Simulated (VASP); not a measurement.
The system is Ge2P.

```
Ge P
1.0
     3.29581    0.00000    0.00000
    -1.64791    2.85426    0.00000
     0.00000    0.00000   11.44495
Ge P
4 2
Cartesian
  1.6479 0.9514 10.2983
  0.0000 1.9028 4.5758
  1.6479 0.9514 6.8691
  0.0000 1.9028 1.1467
  0.0000 0.0000 8.5837
  0.0000 0.0000 2.8612
```

The cell was generated, and may not be a known phase.

- Program: VASP 6.6.1
- Task: relaxation of cell and atoms
- Functional: PBE
- Potentials or basis: VASP PAW PBE potentials, release 64 (Ge_d, P)
- Cutoff: 600 eV
- k mesh: 12 × 12 × 4
- Occupations: gaussian, width 0.1 eV
- Spin: no spin polarisation

At the start: pressure 3.7 GPa; volume 17.94 Å³/atom.

Task: Where does the relaxation end?

Result: Over 21 steps the energy falls by 123.6 meV/atom and the volume is 18.98 Å³/atom (+5.8 %); space group P6_3/mmc (No. 194, to 0.1 Å) before and after.

Step by step:
| step | energy change (eV) | largest force (eV/Å) | pressure (GPa) | volume (Å³) |
| --- | --- | --- | --- | --- |
| 1 | 0.0000 | 0.3936 | 3.65 | 107.66 |
| 2 | -0.4827 | 0.3571 | 0.10 | 113.97 |
| 3 | -0.5143 | 0.3377 | -3.34 | 125.70 |
| 4 | -0.6557 | 0.0570 | -2.39 | 120.63 |
| 5 | -0.6581 | 0.0154 | -2.09 | 119.55 |
| 6 | -0.6825 | 0.4523 | 0.78 | 115.32 |
| 7 | -0.6905 | 0.2909 | -0.17 | 116.72 |
| 8 | -0.7070 | 0.2360 | -0.38 | 115.70 |
| 9 | -0.7324 | 0.0615 | 0.78 | 112.69 |
| 10 | -0.7380 | 0.0961 | -0.60 | 114.50 |
| 11 | -0.7391 | 0.0490 | -0.16 | 113.97 |
| 12 | -0.7412 | 0.0296 | -0.04 | 113.93 |
| 13 | -0.7414 | 0.0112 | -0.05 | 113.94 |
| 14 | -0.7414 | 0.0121 | -0.07 | 113.94 |
| 15 | -0.7415 | 0.0123 | -0.03 | 113.71 |
| 16 | -0.7413 | 0.0126 | 0.11 | 113.44 |
| 17 | -0.7414 | 0.0132 | 0.16 | 113.60 |
| 18 | -0.7415 | 0.0134 | 0.09 | 113.68 |
| 19 | -0.7415 | 0.0135 | 0.02 | 113.70 |
| 20 | -0.7415 | 0.0116 | 0.11 | 113.69 |
| 21 | -0.7415 | 0.0027 | -0.05 | 113.89 |

Final structure:
```xyz
6
Lattice="3.5783 0.0000 0.0000 -1.7892 3.0989 0.0000 0.0000 0.0000 10.2700" Properties=species:S:1:pos:R:3 pbc="T T T"
Ge    1.7892    1.0330    9.2795
Ge    0.0000    2.0660    4.1445
Ge    1.7892    1.0330    6.1255
Ge    0.0000    2.0660    0.9905
P     0.0000    0.0000    7.7025
P     0.0000    0.0000    2.5675
```

Run time: the PBE cell relaxation behind this (6 atoms in its input) took 26 min (wall time) on one MPI rank of Intel Xeon 6975P-C (Granite Rapids). Launch command: `mpirun -np 1 vasp_std > vasp.out`. The host was shared with other jobs.
